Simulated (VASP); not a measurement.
Input of a VASP 6.6.1 run:

File INCAR:

```
PREC = Accurate ; ENCUT = 520
EDIFF = 1E-6 ; ISMEAR = 0
SIGMA = 0.1 ; LREAL = False
LASPH = True ; NELM = 100
ALGO = Normal ; ISIF = 2
LWAVE = False ; LCHARG = False
GGA = PE ; NBANDS = 46
```

KPOINTS

```
Automatic mesh
0
Gamma
  10 10 10
```

The input POSCAR:

```
InGa3P4
1.0
   -2.6376864182      2.6376864182      5.2527209390
    2.6376864182     -2.6376864182      5.2527209390
    2.6376864182      2.6376864182     -5.2527209390
In Ga P
1 3 4
Direct
    0.0000000000      0.0000000000      0.0000000000
    0.7500000000      0.2500000000      0.5000000000
    0.2500000000      0.7500000000      0.5000000000
    0.5000000000      0.5000000000      0.0000000000
    0.5000000000      0.0000000000      0.5000000000
    0.0000000000      0.5000000000      0.5000000000
    0.2618685415      0.2618685415      0.0000000000
    0.7381314585      0.7381314585      0.0000000000
```

Potentials or basis: VASP PAW PBE potentials, release 64 (In_d, Ga_d, P).

Run with:

```console
$ cat potpaw_PBE.64/In_d/POTCAR potpaw_PBE.64/Ga_d/POTCAR potpaw_PBE.64/P/POTCAR > POTCAR
$ mpirun -np 1 vasp_std > vasp.out
```

Question: Predict the pressure.

Answer: 0.1 GPa.

Question: What does it give for the band gap on the k mesh?

Answer: Zero (bands 36 and 37 overlap by 1.87 eV).

Caveat: spin-orbit coupling is left out, which moves the levels of the heavy elements.

Run time: the PBE single point behind this (8 atoms in its input) needed 9.6 min (wall time) on one MPI rank of Intel Xeon Platinum 8559C (Emerald Rapids). The host was shared with other jobs, which can slow a run.
